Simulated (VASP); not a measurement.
The system is Li2IF.

```
CELL_PARAMETERS angstrom
3.88842 0.00000 0.00000
0.00000 3.88842 0.00000
0.00000 0.00000 5.17753
ATOMIC_POSITIONS crystal
F 0.00000 0.00000 0.00000
Li 0.00000 0.00000 0.50000
Li 0.50000 0.50000 0.00000
I 0.50000 0.50000 0.50000
```

Program: VASP 6.6.1. Alike in all runs: task single point; no spin polarisation; cell as given; k mesh 4 × 4 × 4; smearing gaussian 0.01 eV.

Order these runs on this cell by their band gap on the k mesh, lowest first.
A. level PBE; potentials or basis VASP PAW PBE potentials, release 64 (F, Li_sv, I); cutoff (eV) 750
B. level LDA; potentials or basis VASP PAW LDA potentials, release 64 (F, Li_sv, I); cutoff (eV) 750
C. level r2SCAN; potentials or basis VASP PAW PBE potentials, release 64 (F, Li_sv, I); cutoff (eV) 830

B (3.95 eV), A (4.23 eV), C (4.75 eV).

Caveats: spin-orbit coupling is left out, which moves the levels of the heavy elements.

A k mesh can miss the band edges.

Time and hardware: 3 timed runs behind this (inputs of 4 atoms) needed 30 s to 3.7 min of wall time each, on one MPI rank of Intel Xeon (Emerald Rapids) or Intel Xeon 8481C. The hosts were shared with other jobs.
